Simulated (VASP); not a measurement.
# CaB6 (Im-3m) in VASP: single point with PBE

Aim: the single point of CaB6 with PBE.

All numbers are computed with VASP 6.6.1; they aren't measurements. Logs are shortened: lines on timing, memory, paths and dates and some standing lists are left out, and cuts for length are marked.

**1. The cell of the first run**

Symmetry: Im-3m, No. 229, cubic system. The conventional cell has a = 6.565 Å, b = 6.565 Å, c = 6.565 Å, α = 90.00°, β = 90.00°, γ = 90.00°. Within 3.3 Å of Ca (site symmetry m-3m) lie 6 B at 2.48 Å. Within 2.1 Å of B (site symmetry 4mm) lie 1 B at 1.60 Å.

The cell was generated, and may not be a known phase.

**2. Single point, PBE**

File INCAR:

```
PREC     = Accurate       # precision mode
ENCUT    = 500            # plane-wave cutoff, eV
EDIFF    = 1E-6           # SCF threshold, eV
ISMEAR   = 0              # smearing method
SIGMA    = 0.2            # smearing width, eV
LREAL    = F              # projectors in reciprocal space
LASPH    = T              # aspherical terms in the spheres
NELM     = 120            # most SCF steps
ALGO     = Normal         # electronic algorithm
ISIF     = 2              # what is computed and relaxed
LWAVE    = F              # write WAVECAR
LCHARG   = F              # write CHGCAR
GGA      = PE             # functional
NBANDS   = 23             # bands
GGA_COMPAT= F
```

File KPOINTS:

```
Automatic mesh
0
Gamma
  4 4 4
```

File POSCAR:

```
CaB6
1.0
   -3.2823322908      3.2823322908      3.2823322908
    3.2823322908     -3.2823322908      3.2823322908
    3.2823322908      3.2823322908     -3.2823322908
Ca B
1 6
Direct
    0.0000000000      0.0000000000      0.0000000000
    0.0000000000      0.3784066542      0.3784066542
    0.0000000000      0.6215933458      0.6215933458
    0.3784066542      0.0000000000      0.3784066542
    0.6215933458      0.0000000000      0.6215933458
    0.3784066542      0.3784066542      0.0000000000
    0.6215933458      0.6215933458      0.0000000000
```

Potentials or basis: VASP PAW PBE potentials, release 64 (Ca_sv, B).

The run is started by

```
$ cat potpaw_PBE.64/Ca_sv/POTCAR potpaw_PBE.64/B/POTCAR > POTCAR
$ mpirun -np 1 vasp_std > vasp.out
```

OUTCAR:

```text
PREC = Accurate
   ENCUT = 500
   EDIFF = 1E-6
   ISMEAR = 0
   LREAL = F
   LASPH = T
   NELM = 120
   ISIF = 2
   GGA = PE

 ion  position               nearest neighbor table
   1  0.000  0.000  0.000-   2 2.48   3 2.48   4 2.48   5 2.48   6 2.48   7 2.48
   2  0.000  0.378  0.378-   3 1.60   1 2.48
   3  0.000  0.622  0.622-   2 1.60   1 2.48
   4  0.378  0.000  0.378-   5 1.60   1 2.48
   5  0.622  0.000  0.622-   4 1.60   1 2.48
   6  0.378  0.378  0.000-   7 1.60   1 2.48
   7  0.622  0.622  0.000-   6 1.60   1 2.48

  LATTYP: Found a body centered cubic cell.
 ALAT       =     6.5646645816

  Lattice vectors:

 A1 = (  -3.2823322908,   3.2823322908,   3.2823322908)
 A2 = (   3.2823322908,  -3.2823322908,   3.2823322908)
 A3 = (   3.2823322908,   3.2823322908,  -3.2823322908)

Analysis of symmetry for initial positions (statically):
=====================================================================
 Subroutine PRICEL returns:
 Original cell was already a primitive cell.

 Routine SETGRP: Setting up the symmetry group for a
 body centered cubic supercell.

 Subroutine GETGRP returns: Found 48 space group operations
 (whereof 48 operations were pure point group operations)
 out of a pool of 48 trial point group operations.

The static configuration has the point symmetry O_h .

Analysis of symmetry for dynamics (positions and initial velocities):
=====================================================================
 Subroutine PRICEL returns:
 Original cell was already a primitive cell.

 Routine SETGRP: Setting up the symmetry group for a
 body centered cubic supercell.

 Subroutine GETGRP returns: Found 48 space group operations
 (whereof 48 operations were pure point group operations)
 out of a pool of 48 trial point group operations.

The dynamic configuration has the point symmetry O_h .

 Subroutine INISYM returns: Found 48 space group operations
 (whereof 48 operations are pure point group operations),
 and found     1 'primitive' translations

----------------------------------------------------------------------------------------

                                     Primitive cell

  volume of cell :     141.4515

  direct lattice vectors                    reciprocal lattice vectors
    -3.282332291  3.282332291  3.282332291     0.000000000  0.152330707  0.152330707
     3.282332291 -3.282332291  3.282332291     0.152330707  0.000000000  0.152330707
     3.282332291  3.282332291 -3.282332291     0.152330707  0.152330707  0.000000000

  length of vectors
     5.685166295  5.685166295  5.685166295     0.215428152  0.215428152  0.215428152

  position of ions in fractional coordinates (direct lattice)
     0.000000000  0.000000000  0.000000000
     0.000000000  0.378406654  0.378406654
     0.000000000  0.621593346  0.621593346
     0.378406654  0.000000000  0.378406654
     0.621593346  0.000000000  0.621593346
     0.378406654  0.378406654  0.000000000
     0.621593346  0.621593346  0.000000000

  ion indices of the primitive-cell ions
   primitive index   ion index
                 1           1
                 2           2
                 3           3
                 4           4
                 5           5
                 6           6
                 7           7

----------------------------------------------------------------------------------------

 KPOINTS: Automatic mesh

Automatic generation of k-mesh.
 Grid dimensions read from file:
 generate k-points for:    4    4    4

 Generating k-lattice:

  Cartesian coordinates                     Fractional coordinates (reciprocal lattice)
     0.000000000  0.038082677  0.038082677     0.250000000  0.000000000  0.000000000
     0.038082677  0.000000000  0.038082677     0.000000000  0.250000000  0.000000000
     0.038082677  0.038082677  0.000000000     0.000000000  0.000000000  0.250000000

  Length of vectors
     0.053857038  0.053857038  0.053857038

  Shift w.r.t. Gamma in fractional coordinates (k-lattice)
     0.000000000  0.000000000  0.000000000

 Subroutine IBZKPT returns following result:
 ===========================================

 Found      8 irreducible k-points:

 Following reciprocal coordinates:
            Coordinates               Weight
  0.000000  0.000000  0.000000      1.000000
  0.250000  0.000000  0.000000     12.000000
  0.500000  0.000000  0.000000      6.000000
  0.250000  0.250000  0.000000     24.000000
  0.250000  0.250000  0.250000      2.000000
 -0.250000  0.250000  0.250000      6.000000
  0.500000  0.500000  0.250000     12.000000
  0.500000  0.500000  0.500000      1.000000
   k-points           NKPTS =      8   k-points in BZ     NKDIM =      8   number of bands    NBANDS=     23
   number of dos      NEDOS =    301   number of ions     NIONS =      7
   total plane-waves  NPLWV =  74088
   dimension x,y,z NGX =    42 NGY =   42 NGZ =   42
   dimension x,y,z NGXF=    84 NGYF=   84 NGZF=   84
   ions per type =               1   6
   NGX,Y,Z   is equivalent  to a cutoff of  12.28, 12.28, 12.28 a.u.
   NGXF,Y,Z  is equivalent  to a cutoff of  24.56, 24.56, 24.56 a.u.
 SYSTEM =  unknown system
   PREC   = accura    normal or accurate (medium, high low for compatibility)
   ISTART =      0    job   : 0-new  1-cont  2-samecut
   ICHARG =      2    charge: 1-file 2-atom 10-const
   ISPIN  =      1    spin polarized calculation?
   LNONCOLLINEAR =      F non collinear calculations
   LSORBIT =      F    spin-orbit coupling
   LASPH  =      T    aspherical Exc in radial PAW
   ENCUT  =  500.0 eV  36.75 Ry    6.06 a.u.  10.37 10.37 10.37*2*pi/ulx,y,z
   NELM   =    120;   NELMIN=  2; NELMDL= -5     # of ELM steps
   EDIFF  = 0.1E-05   stopping-criterion for ELM
   LREAL  =      F    real-space projection
   EDIFFG = 0.1E-04   stopping-criterion for IOM
   NSW    =      0    number of steps for IOM
   IBRION =     -1    ionic relax: 0-MD 1-quasi-New 2-CG
   NFREE  =      0    steps in history (QN), initial steepest desc. (CG)
   ISIF   =      2    stress and relaxation
   ISYM   =      2    0-nonsym 1-usesym 2-fastsym
   POTIM  = 0.5000    time-step for ionic-motion
   TEBEG  =    0.0;   TEEND  =   0.0 temperature during run
   PSTRESS=    0.0 pullay stress
   NELECT =      28.0000    total number of electrons
   NUPDOWN=      -1.0000    fix difference up-down
   EMIN   =  10.00;   EMAX   =-10.00  energy-range for DOS
   EFERMI =   0.00;   METHOD = LEGACY
   ISMEAR =     0;   SIGMA  =   0.20  broadening in eV -4-tet -1-fermi 0-gaus
   EFERMI_NEDOS =   21; number of points for ismear=-14 and -15
   IALGO  =     38    algorithm
   IMIX   =      4    mixing-type and parameters
     AMIX     =   0.40;   BMIX     =  1.00
     AMIX_MAG =   1.60;   BMIX_MAG =  1.00
  volume/ion in A,a.u.               =      20.21       136.37
  Fermi-wavevector in a.u.,A,eV,Ry     =   0.954095  1.802978 12.385347  0.910297
  Thomas-Fermi vector in A             =   2.082810
   LORBIT       =      0    0 simple, 1 ext, 2 COOP (PROOUT), +10 PAW based schemes
   GGA     = PE    functional components
   LHFCALC =     F    Hartree Fock is set to
   AEXX    =    0.0000 exact exchange contribution
   IVDW    =     0    specifies the selected vdW correction
   LEPSILON=     F    determine dielectric tensor
   LRPA    =     F    only Hartree local field effects (RPA)
 non-spin polarized calculation
 Gauss-broadening in eV      SIGMA  =   0.20
  energy-cutoff  :      500.00
  volume of cell :      141.45
 maximum number of plane-waves:      3612
 NGX is ok and might be reduce to    42
   NGX = 21   NGY = 21   NGZ = 21

 number of electron      28.0000005 magnetization

 Free energy of the ion-electron system (eV)
  ---------------------------------------------------
  ext. energy  EPLUGINS =         0.00000000
  ---------------------------------------------------
  free energy    TOTEN  =       -23.27946591 eV

  energy without entropy =      -23.14772878  energy(sigma->0) =      -23.21359735

 E-fermi :  -0.3603     XC(G=0):  -8.1638

 val. band max:       -0.4374909121   @ k =   0.5000   0.5000   0.5000
 cond. band min:      -0.3459965439   @ k =   0.0000   0.0000   0.0000
 fundamental gap:      0.0914943682
 Fermi energy:        -0.3602871468

 k-point     1 :       0.0000    0.0000    0.0000
  band No.  band energies     occupation
      1     -38.7575      2.00000
      2     -19.9254      2.00000
      3     -19.9254      2.00000
      4     -19.9254      2.00000
      5      -8.8316      2.00000
      6      -7.1777      2.00000
[... 15 lines left out ...]
     22       1.6221      0.00000
     23       6.1335      0.00000

 k-point     2 :       0.2500    0.0000    0.0000
  band No.  band energies     occupation
      1     -38.7575      2.00000
      2     -19.9267      2.00000
      3     -19.9258      2.00000
      4     -19.9254      2.00000
      5      -8.6031      2.00000
      6      -7.4086      2.00000
[... 15 lines left out ...]
     22       2.5941      0.00000
     23       5.4335      0.00000

 k-point     3 :       0.5000    0.0000    0.0000
  band No.  band energies     occupation
      1     -38.7575      2.00000
      2     -19.9280      2.00000
      3     -19.9262      2.00000
      4     -19.9255      2.00000
      5      -8.1635      2.00000
      6      -7.8491      2.00000
[... 15 lines left out ...]
     22       3.8861      0.00000
     23       4.3067      0.00000

 k-point     4 :       0.2500    0.2500    0.0000
  band No.  band energies     occupation
      1     -38.7575      2.00000
      2     -19.9275      2.00000
      3     -19.9265      2.00000
      4     -19.9257      2.00000
      5      -8.2253      2.00000
      6      -7.7138      2.00000
[... 15 lines left out ...]
     22       3.9263      0.00000
     23       4.4932      0.00000

 k-point     5 :       0.2500    0.2500    0.2500
  band No.  band energies     occupation
      1     -38.7575      2.00000
      2     -19.9267      2.00000
      3     -19.9267      2.00000
      4     -19.9267      2.00000
      5      -7.7672      2.00000
      6      -7.7672      2.00000
[... 15 lines left out ...]
     22       4.3499      0.00000
     23       4.8864      0.00000

 k-point     6 :      -0.2500    0.2500    0.2500
  band No.  band energies     occupation
      1     -38.7575      2.00000
      2     -19.9268      2.00000
      3     -19.9262      2.00000
      4     -19.9262      2.00000
      5      -8.4227      2.00000
      6      -7.6571      2.00000
[... 15 lines left out ...]
     22       3.4153      0.00000
     23       4.4415      0.00000

 k-point     7 :       0.5000    0.5000    0.2500
  band No.  band energies     occupation
      1     -38.7574      2.00000
      2     -19.9276      2.00000
      3     -19.9267      2.00000
      4     -19.9263      2.00000
      5      -8.1012      2.00000
      6      -7.9419      2.00000
[... 15 lines left out ...]
     22       3.4688      0.00000
     23       4.8730      0.00000

 k-point     8 :       0.5000    0.5000    0.5000
  band No.  band energies     occupation
      1     -38.7574      2.00000
      2     -19.9271      2.00000
      3     -19.9271      2.00000
      4     -19.9271      2.00000
      5      -8.0344      2.00000
      6      -8.0344      2.00000
[... 15 lines left out ...]
     22       2.3932      0.00000
     23       5.6592      0.00000

------------------------ aborting loop because EDIFF is reached ----------------------------------------

  FORCE on cell =-STRESS in cart. coord.  units (eV):
  Direction    XX          YY          ZZ          XY          YZ          ZX
  --------------------------------------------------------------------------------------
  -------------------------------------------------------------------------------------
  Total        0.6196972      0.6196972      0.6196972      0.0000000      0.0000000     -0.0000000
  in kB        7.0191169      7.0191169      7.0191169      0.0000000      0.0000000     -0.0000000
  external PRESSURE =       7.0191169 kB  Pullay stress =       0.0000000 kB

 VOLUME and BASIS-vectors are now :
 -----------------------------------------------------------------------------
  energy-cutoff  :      500.00
  volume of cell :      141.45
      direct lattice vectors                 reciprocal lattice vectors
    -3.282332291  3.282332291  3.282332291     0.000000000  0.152330707  0.152330707
     3.282332291 -3.282332291  3.282332291     0.152330707  0.000000000  0.152330707
     3.282332291  3.282332291 -3.282332291     0.152330707  0.152330707  0.000000000

 POSITION                                       TOTAL-FORCE (eV/Angst)
 -----------------------------------------------------------------------------------
      0.00000      0.00000      0.00000         0.000000      0.000000      0.000000
      2.48411      0.00000      0.00000         0.003971      0.000000      0.000000
      4.08055      0.00000      0.00000        -0.003971      0.000000      0.000000
      0.00000      2.48411      0.00000         0.000000      0.003971      0.000000
      0.00000      4.08055      0.00000         0.000000     -0.003971      0.000000
      0.00000      0.00000      2.48411         0.000000      0.000000      0.003971
      0.00000      0.00000      4.08055        -0.000000     -0.000000     -0.003971
 -----------------------------------------------------------------------------------
    total drift:                                0.000000     -0.000000     -0.000000

  FREE ENERGIE OF THE ION-ELECTRON SYSTEM (eV)
  ---------------------------------------------------
  free  energy   TOTEN  =       -23.2794659117 eV

  energy  without entropy=      -23.1477287788  energy(sigma->0) =      -23.21359735
```

Wall time 28 s (1 thread of Intel Xeon 8259CL, shared host); peak memory 0.25 GiB.

Results:

* Free energy: -23.2795 eV
* Pressure: 0.7 GPa
* Largest force: 0.004 eV/Å
* Band gap on the k mesh: zero (bands 14 and 15 overlap by 0.73 eV)

Forces on the atoms (eV/Å):
```
Ca   0.000  0.000  0.000
B    0.004  0.000  0.000
B   -0.004  0.000  0.000
B    0.000  0.004  0.000
B    0.000 -0.004  0.000
B    0.000  0.000  0.004
B    0.000  0.000 -0.004
```

Levels at points of the mesh, in eV from the Fermi level:
```csv
k point,band 12,band 13,band 14,band 15,band 16,band 17
"(0.00, 0.00, 0.00)",-1.02,-1.02,-1.02,0.01,0.01,1.68
"(0.50, 0.00, 0.00)",-0.74,-0.52,-0.10,0.20,0.52,0.79
"(0.50, 0.50, 0.50)",-0.16,-0.16,-0.16,-0.08,-0.08,2.22
```

The gap in the log of VASP goes by the Fermi energy; the results here count the filled bands.